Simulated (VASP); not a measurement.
# Al (I4/mmm) in VASP: further runs

Al is run at these levels: PBEsol; tasks: electric field gradients.

Program: VASP 6.6.1. These are calculated values, not measurements. Logs are shortened: lines on timing, memory, paths and dates and some standing lists are left out, and cuts for length are marked.

## 1. The cell of the first run

Symmetry: I4/mmm, No. 139, tetragonal system. Conventional cell: a = 2.862 Å, b = 2.862 Å, c = 4.007 Å, α = 90.00°, β = 90.00°, γ = 90.00°. Within 3.8 Å of Al (site symmetry 4/mmm) lie 12 Al at 2.85 to 2.86 Å.

## 2. Electric field gradients, PBEsol (zz strain of -1 %)

Input file INCAR:

```
SYSTEM = Al
PREC     = Accurate       ! precision mode
ENCUT    = 400            ! plane-wave cutoff, eV
EDIFF    = 1E-8           ! SCF threshold, eV
ISMEAR   = -1             ! smearing method
SIGMA    = 0.05           ! smearing width, eV
LREAL    = .FALSE.        ! projectors in reciprocal space
LASPH    = .TRUE.         ! aspherical terms in the spheres
NELM     = 120            ! most SCF steps
ALGO     = Normal         ! electronic algorithm
ISIF     = 2              ! what is computed and relaxed
LWAVE    = .FALSE.        ! write WAVECAR
LCHARG   = .FALSE.        ! write CHGCAR
GGA      = PS             ! functional
LEFG     = .TRUE.       
NBANDS   = 8              ! bands
GGA_COMPAT= .FALSE.
```

Input file KPOINTS:

```
regular mesh
0
G
  14 14 14
  0 0 0
```

Input file POSCAR:

```
Al
1.0
    0.0000000000      2.0239800000      2.0037402000
    2.0239800000      0.0000000000      2.0037402000
    2.0239800000      2.0239800000      0.0000000000
Al
1
Direct
    0.0000000000      0.0000000000      0.0000000000
```

Potentials or basis: VASP PAW PBE potentials, release 64 (Al).

Command:

```console
$ cat potpaw_PBE.64/Al/POTCAR > POTCAR
$ mpirun -np 1 vasp_std > vasp.out
```

OUTCAR:

```text
SYSTEM = Al
   PREC = Accurate
   ENCUT = 400
   EDIFF = 1E-8
   ISMEAR = -1
   LREAL = .FALSE.
   LASPH = .TRUE.
   NELM = 120
   ISIF = 2
   GGA = PS

 ion  position               nearest neighbor table
   1  0.000  0.000  0.000-

  LATTYP: Found a body centered tetragonal cell.
 ALAT       =     2.8623399660
 C/A-ratio  =     1.4000714267

  Lattice vectors:

 A1 = (   0.0000000000,  -2.0239800000,  -2.0037402000)
 A2 = (   0.0000000000,   2.0239800000,  -2.0037402000)
 A3 = (   2.0239800000,   0.0000000000,   2.0037402000)

Analysis of symmetry for initial positions (statically):
=====================================================================
 Subroutine PRICEL returns:
 Original cell was already a primitive cell.

 Routine SETGRP: Setting up the symmetry group for a
 body centered tetragonal supercell.

 Subroutine GETGRP returns: Found 16 space group operations
 (whereof 16 operations were pure point group operations)
 out of a pool of 16 trial point group operations.

The static configuration has the point symmetry D_4h.

Analysis of symmetry for dynamics (positions and initial velocities):
=====================================================================
 Subroutine PRICEL returns:
 Original cell was already a primitive cell.

 Routine SETGRP: Setting up the symmetry group for a
 body centered tetragonal supercell.

 Subroutine GETGRP returns: Found 16 space group operations
 (whereof 16 operations were pure point group operations)
 out of a pool of 16 trial point group operations.

The dynamic configuration has the point symmetry D_4h.

 Subroutine INISYM returns: Found 16 space group operations
 (whereof 16 operations are pure point group operations),
 and found     1 'primitive' translations

----------------------------------------------------------------------------------------

                                     Primitive cell

  volume of cell :      16.4166

  direct lattice vectors                    reciprocal lattice vectors
     0.000000000  2.023980000  2.003740200    -0.247038014  0.247038014  0.249533348
     2.023980000  0.000000000  2.003740200     0.247038014 -0.247038014  0.249533348
[... 121 lines left out ...]

 Free energy of the ion-electron system (eV)
  ---------------------------------------------------
  ext. energy  EPLUGINS =         0.00000000
  ---------------------------------------------------
  free energy    TOTEN  =        -4.08521183 eV

  energy without entropy =       -4.08118591  energy(sigma->0) =       -4.08319887

 E-fermi :   7.9744     XC(G=0): -10.2756

 val. band max:        7.9508999681   @ k =   0.5000   0.2857   0.0000
 cond. band min:       7.9941480189   @ k =  -0.2857   0.5000   0.2143
 fundamental gap:      0.0432480507
 Fermi energy:         7.9743522759

 k-point     1 :       0.0000    0.0000    0.0000
  band No.  band energies     occupation
      1      -3.1622      2.00000
      2      20.5926      0.00000
      3      20.5926      0.00000
      4      20.7018      0.00000
      5      22.1338      0.00000
      6      22.1662      0.00000
      7      22.1662      0.00000
      8      24.5253      0.00000
[... 243 lines left out ...]
 k-point    24 :       0.2857    0.1429    0.0000
  band No.  band energies     occupation
      1      -1.1160      2.00000
      2      12.2489      0.00000
      3      16.3591      0.00000
      4      17.9345      0.00000
      5      18.6606      0.00000
      6      22.1969      0.00000
      7      26.0589      0.00000
      8      26.9075      0.00000

 [... further k-points ...]

------------------------ aborting loop because EDIFF is reached ----------------------------------------

  FORCE on cell =-STRESS in cart. coord.  units (eV):
  Direction    XX          YY          ZZ          XY          YZ          ZX
  --------------------------------------------------------------------------------------
  -------------------------------------------------------------------------------------
  Total       -0.1518428     -0.1518428     -0.1024038      0.0000000      0.0000000     -0.0000000
  in kB      -14.8190652    -14.8190652     -9.9940831      0.0000000      0.0000000     -0.0000000
  external PRESSURE =     -13.2107378 kB  Pullay stress =       0.0000000 kB

 VOLUME and BASIS-vectors are now :
 -----------------------------------------------------------------------------
  energy-cutoff  :      400.00
  volume of cell :       16.42
      direct lattice vectors                 reciprocal lattice vectors
     0.000000000  2.023980000  2.003740200    -0.247038014  0.247038014  0.249533348
     2.023980000  0.000000000  2.003740200     0.247038014 -0.247038014  0.249533348
     2.023980000  2.023980000  0.000000000     0.247038014  0.247038014 -0.249533348

 POSITION                                       TOTAL-FORCE (eV/Angst)
 -----------------------------------------------------------------------------------
      0.00000      0.00000      0.00000         0.000000     -0.000000      0.000000
 -----------------------------------------------------------------------------------
    total drift:                                0.000000      0.000000     -0.000000

  FREE ENERGIE OF THE ION-ELECTRON SYSTEM (eV)
  ---------------------------------------------------
  free  energy   TOTEN  =        -4.0852118340 eV

  energy  without entropy=       -4.0811859073  energy(sigma->0) =       -4.08319887

 Electric field gradients (V/A^2)
---------------------------------------------------------------------
 ion       V_xx      V_yy      V_zz      V_xy      V_xz      V_yz
---------------------------------------------------------------------
   1       0.212     0.212    -0.424    -0.000    -0.000    -0.000
---------------------------------------------------------------------

 Electric field gradients after diagonalization (V/A^2)
 (convention: |V_zz| > |V_xx| > |V_yy|)
----------------------------------------------------------------------
 ion       V_xx      V_yy      V_zz     asymmetry (V_yy - V_xx)/ V_zz
----------------------------------------------------------------------
   1       0.212     0.212    -0.424       0.000
----------------------------------------------------------------------

           NMR quadrupolar parameters

 Cq : quadrupolar parameter    Cq=e*Q*V_zz/h
 eta: asymmetry parameters     (V_yy - V_xx)/ V_zz
 Q  : nuclear electric quadrupole moment in mb (millibarn)
----------------------------------------------------------------------
 ion       Cq(MHz)       eta       Q (mb)
----------------------------------------------------------------------
   1      -0.001       0.000       1.000
----------------------------------------------------------------------
```

It took 16 s on 1 thread of Intel Xeon 8481C, shared host; peak memory 0.13 GiB.

Results:

```
Free energy                             : -4.0852 eV
Pressure                                : -1.3 GPa
Band gap on the k mesh                  : zero (an odd number of electrons rules out a gap without spin polarisation)
Largest electric field gradient by atom : Al -0.4 V/Å²
```

Electric field gradients, principal values (V/Å²):
```
atom  least  middle  greatest (by size)
1 Al  0.212   0.212              -0.424
```

Caveat: the cell differs from its parent crystal (zz strain of -1 %); without QUAD_EFG the Cq values of the log hold for a quadrupole moment of 1 mb, not for the nuclei; the PAW data sets were made with another functional, which shifts forces and pressure a little.

## 3. Electric field gradients, PBEsol (zz strain of -3 %)

Input file INCAR:

```
SYSTEM = Al
  PREC = Accurate
  ENCUT = 400
  EDIFF = 1E-8
  ISMEAR = -1
  SIGMA = 0.05
  LREAL = .False.
  LASPH = .True.
  NELM = 120
  ALGO = Normal
  ISIF = 2
  LWAVE = .False.
  LCHARG = .False.
  GGA = PS
  LEFG = .True.
  NBANDS = 8
  GGA_COMPAT = .False.
```

Input file KPOINTS:

```
regular mesh
0
Gamma
  14 14 14
  0 0 0
```

Input file POSCAR:

```
Al
1.0
    0.0000000000      2.0239800000      1.9632606000
    2.0239800000      0.0000000000      1.9632606000
    2.0239800000      2.0239800000      0.0000000000
Al
1
Direct
    0.0000000000      0.0000000000      0.0000000000
```

Potentials or basis: VASP PAW PBE potentials, release 64 (Al).

Command:

```console
$ cat potpaw_PBE.64/Al/POTCAR > POTCAR
$ mpirun -np 1 vasp_std > vasp.out
```

OUTCAR:

```text
SYSTEM = Al
   PREC = Accurate
   ENCUT = 400
   EDIFF = 1E-8
   ISMEAR = -1
   LREAL = .False.
   LASPH = .True.
   NELM = 120
   ISIF = 2
   GGA = PS

 ion  position               nearest neighbor table
   1  0.000  0.000  0.000-

  LATTYP: Found a body centered tetragonal cell.
 ALAT       =     2.8623399660
 C/A-ratio  =     1.3717871555

  Lattice vectors:

 A1 = (   0.0000000000,  -2.0239800000,  -1.9632606000)
 A2 = (   0.0000000000,   2.0239800000,  -1.9632606000)
 A3 = (   2.0239800000,   0.0000000000,   1.9632606000)
[... 468 lines left out ...]
    total drift:                                0.000000      0.000000     -0.000000

  FREE ENERGIE OF THE ION-ELECTRON SYSTEM (eV)
  ---------------------------------------------------
  free  energy   TOTEN  =        -4.0845098192 eV

  energy  without entropy=       -4.0800766076  energy(sigma->0) =       -4.08229321

 Electric field gradients (V/A^2)
---------------------------------------------------------------------
 ion       V_xx      V_yy      V_zz      V_xy      V_xz      V_yz
---------------------------------------------------------------------
   1       0.609     0.609    -1.219     0.000    -0.000    -0.000
---------------------------------------------------------------------

 Electric field gradients after diagonalization (V/A^2)
 (convention: |V_zz| > |V_xx| > |V_yy|)
----------------------------------------------------------------------
 ion       V_xx      V_yy      V_zz     asymmetry (V_yy - V_xx)/ V_zz
----------------------------------------------------------------------
   1       0.609     0.609    -1.219       0.000
----------------------------------------------------------------------

           NMR quadrupolar parameters

 Cq : quadrupolar parameter    Cq=e*Q*V_zz/h
 eta: asymmetry parameters     (V_yy - V_xx)/ V_zz
 Q  : nuclear electric quadrupole moment in mb (millibarn)
----------------------------------------------------------------------
 ion       Cq(MHz)       eta       Q (mb)
----------------------------------------------------------------------
   1      -0.003       0.000       1.000
----------------------------------------------------------------------
```

OSZICAR:

```text
N       E                     dE             d eps       ncg     rms          rms(c)
DAV:   1    -0.304166367522E+01   -0.30417E+01   -0.72716E+02  3976   0.154E+02
DAV:   2    -0.410928780783E+01   -0.10676E+01   -0.10508E+01  5480   0.165E+01
DAV:   3    -0.411369098375E+01   -0.44032E-02   -0.43985E-02  4880   0.115E+00
DAV:   4    -0.411370074173E+01   -0.97580E-05   -0.97565E-05  6128   0.489E-02
DAV:   5    -0.411370075408E+01   -0.12358E-07   -0.13887E-07  5024   0.980E-04    0.144E+00
DAV:   6    -0.409628537173E+01    0.17415E-01   -0.21046E-03  5200   0.189E-01    0.819E-01
DAV:   7    -0.408452682331E+01    0.11759E-01   -0.57612E-03  5064   0.302E-01    0.174E-01
DAV:   8    -0.408451076858E+01    0.16055E-04   -0.19708E-05  5736   0.290E-02    0.125E-02
DAV:   9    -0.408451003345E+01    0.73512E-06   -0.34821E-07  5592   0.262E-03    0.678E-04
DAV:  10    -0.408450982335E+01    0.21011E-06   -0.32212E-09  5616   0.339E-04    0.323E-04
DAV:  11    -0.408450981916E+01    0.41898E-08   -0.34333E-11  3680   0.345E-05
   1 F= -.40845098E+01 E0= -.40822932E+01  d E =-.443321E-02
```

Run time: 15 s. Hardware: 1 thread of Intel Xeon 8481C, shared host; peak memory 0.13 GiB.

What came out:

| Quantity | Value |
| --- | --- |
| Free energy | -4.0845 eV |
| Pressure | 0.4 GPa |
| Band gap on the k mesh | zero (an odd number of electrons rules out a gap without spin polarisation) |
| Largest electric field gradient by atom | Al -1.2 V/Å² |

Stress tensor (GPa, compression positive):
```
-0.03  0.00  0.00
 0.00 -0.03  0.00
 0.00  0.00  1.34
```

Levels at points of the mesh, in eV from the Fermi level:
```csv
k point,band 1,band 2,band 3,band 4
"(0.00, 0.00, 0.00)",-11.30,12.65,12.65,12.98
"(0.50, 0.00, 0.00)",-4.69,-4.40,11.22,11.30
"(0.50, 0.50, 0.00)",-2.67,-1.19,5.03,5.33
"(0.50, 0.00, 0.50)",-3.12,-1.82,5.39,5.81
```

Electric field gradients, principal values (V/Å²):
```tsv
atom	least	middle	greatest (by size)
1 Al	0.609	0.609	-1.219
```

Caveat: the cell differs from its parent crystal (zz strain of -3 %); without QUAD_EFG the Cq values of the log hold for a quadrupole moment of 1 mb, not for the nuclei; the PAW data sets were made with another functional, which shifts forces and pressure a little.

The gap in the log of VASP goes by the Fermi energy; the results here count the filled bands.